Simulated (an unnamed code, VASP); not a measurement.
One calculation of MgO, two programs

The input INCAR:

```
SYSTEM = MgO
PREC = Accurate
ENCUT = 520
EDIFF = 1E-6
ISMEAR = 1
SIGMA = 0.1
LREAL = .FALSE.
LASPH = .TRUE.
NELM = 120
ALGO = Normal
ISIF = 2
LWAVE = .FALSE.
LCHARG = .FALSE.
LDIPOL = .TRUE.
IDIPOL = 3
DIPOL = 0.5 0.5 0.337
GGA = PE
NBANDS = 26
GGA_COMPAT = .FALSE.
NELMDL = -8
```

File KPOINTS:

```
regular mesh
0
G
  18 18 1
  0 0 0
```

Contents of POSCAR:

```
MgO
1.0
    3.0083412083      0.0000000000      0.0000000000
    0.0000000000      3.0083412083      0.0000000000
    0.0000000000      0.0000000000     27.2286573218
Mg O
4 4
Direct
    0.0000000000      0.0000000000      0.2205862617
    0.5000000000      0.5000000000      0.2976578635
    1.0000000000      1.0000000000      0.3759647806
    0.5000000000      0.5000000000      0.4542512302
    0.5000000000      0.5000000000      0.2187827233
    0.0000000000      1.0000000000      0.2979598743
    0.5000000000      0.5000000000      0.3759366742
    0.0000000000      1.0000000000      0.4540837026
```

Input for the unnamed code:

```yaml
crystal:
  lattice:
    - [3.0083412083, 0.0, 0.0]
    - [0.0, 3.0083412083, 0.0]
    - [0.0, 0.0, 27.2286573218]
  atoms:
    - { symbol: Mg, position: [0.0, 0.0, 0.2205862617] }
    - { symbol: O, position: [0.5, 0.5, 0.2187827233] }
    - { symbol: Mg, position: [0.5, 0.5, 0.2976578635] }
    - { symbol: O, position: [0.0, 1.0, 0.2979598743] }
    - { symbol: Mg, position: [1.0, 1.0, 0.3759647806] }
    - { symbol: O, position: [0.5, 0.5, 0.3759366742] }
    - { symbol: Mg, position: [0.5, 0.5, 0.4542512302] }
    - { symbol: O, position: [0.0, 1.0, 0.4540837026] }
basis:
  ecutwfc: 420
kpoints:
  mp_grid: { grid: [18, 18, 1] }
hamiltonian:
  xc: pbe
  pseudopotentials: { kind: paw, paw: { folder: soft_1 } }
scf:
  occupations: { method: methfessel_paxton, width: 0.1 }
  n_extra_bands: 10
  max_iter: 160
output:
  forces: true
  eigenvalues: true
  write_density: true
  write_potential: true
  elf: true
  volumetric_format: npy
efield:
  axis: 3
  dipole_correction: true
```

Alike in both runs: task single point; functional PBE; k mesh 18 × 18 × 1; occupations methfessel-paxton of order 1, width 0.1 eV; no spin polarisation.

|  | VASP | unnamed code |
| --- | --- | --- |
| version | VASP 6.6.1 | unnamed code |
| potentials or method | VASP PAW PBE potentials, release 64 (Mg, O) | scalar-relativistic, plane waves, PAW |
| plane-wave cutoff (eV) | 520 | 420 |
| valence electrons in the cell | 32 | 64 |

The unnamed code gave:

```
gap on the k mesh at the Fermi level (eV) : 3.26
least direct gap on the mesh (eV)         : 3.26
rms of the force components (eV/Å)        : 0.139
```

**Question.** Which values does VASP return?

**Answer.** gap on the k mesh at the Fermi level (eV): 3.24; least direct gap on the mesh (eV): 3.24; rms of the force components (eV/Å): 0.145.

VASP's potentials hold 32 valence electrons a cell and the unnamed code's 64, so a difference there can come from the potentials and not from the codes. The unnamed code's warnings: xc potential rough in thin density.

How long it took:

|  | unnamed code | VASP |
| --- | --- | --- |
| wall time | 12 s | not given |
| run on | 4 threads | 1 core |
| processor | Intel Xeon 6975P-C (Granite Rapids) | virtual AMD Turin |
| launch command | `dft run input.yaml --threads 4 --pin off --max-ram 12288MiB --backend cpu --events-out ev --progress --plain --runs-dir out` | `mpirun -np 1 vasp_std > vasp.out` |

Each time is that of a single run on a host shared with other jobs, which can slow it. A time includes anything else that the run computed. The unnamed code was a development build.
